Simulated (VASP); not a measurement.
**PbO2: single point with PBE+D3(BJ)**

Crystal: PbO2.

```
CELL_PARAMETERS angstrom
3.01425 -1.74028 -0.00716
3.01425 1.74028 -0.00716
-2.00041 0.00000 3.96214
ATOMIC_POSITIONS crystal
Pb 0.00000 0.00000 0.00000
O 0.75029 0.75029 0.25088
O 0.24971 0.24971 0.74912
```

```yaml
Program: VASP 6.6.1
Task: single point
Functional: PBE
Dispersion: D3(BJ)
Potentials_or_basis: VASP PAW PBE potentials, release 64 (Pb_d, O)
Cutoff: 520 eV
k_mesh: 14 × 14 × 10
Occupations: gaussian, width 0.1 eV
Spin: no spin polarisation
Dipole_correction: no
Further_INCAR_settings: ALGO = Normal; EDIFF = 1e-06; NBANDS = 20
```

```json
{"Pressure": "0.2 GPa", "Largest force": "0.028 eV/Å", "Band gap on the k mesh": "zero (bands 13 and 14 overlap by 0.08 eV)", "Dispersion energy per atom": "-0.216 eV"}
```

Forces on the atoms (eV/Å):
```
Pb   0.000  0.000  0.000
O    0.001  0.000  0.028
O   -0.001  0.000 -0.028
```

Stress tensor (GPa, compression positive):
```
 0.42  0.00  0.00
 0.00  0.42  0.00
 0.00  0.00 -0.10
```

Levels at points of the mesh, in eV from the Fermi level:
| k point | band 9 | band 10 | band 11 | band 12 | band 13 | band 14 | band 15 | band 16 | band 17 | band 18 |
| --- | --- | --- | --- | --- | --- | --- | --- | --- | --- | --- |
| (0.00, 0.00, 0.00) | -1.56 | -1.56 | -1.21 | -1.21 | -0.56 | -0.18 | 4.98 | 9.20 | 9.20 | 12.21 |
| (0.50, 0.00, 0.00) | -3.76 | -2.95 | -2.22 | -1.25 | -1.09 | 2.97 | 7.30 | 8.48 | 11.13 | 12.73 |
| (0.50, 0.50, 0.00) | -4.54 | -3.58 | -0.82 | -0.36 | -0.11 | 2.33 | 5.91 | 9.76 | 10.08 | 11.37 |
| (0.00, 0.00, 0.50) | -2.28 | -2.06 | -2.06 | -0.88 | -0.88 | 2.22 | 5.44 | 10.09 | 10.09 | 14.53 |
| (0.50, 0.00, 0.50) | -4.54 | -3.58 | -0.83 | -0.36 | -0.11 | 2.33 | 5.91 | 9.76 | 10.08 | 11.37 |
| (0.50, 0.50, 0.50) | -3.76 | -2.95 | -2.22 | -1.25 | -1.09 | 2.97 | 7.30 | 8.48 | 11.13 | 12.73 |

It took 11 min on 1 thread of Intel Xeon 8259CL, with other jobs on the host, peak memory 0.51 GiB.

Caveat: semilocal functionals underestimate gaps, so a narrow gap can read as zero; spin-orbit coupling is left out, which moves the levels of the heavy elements.
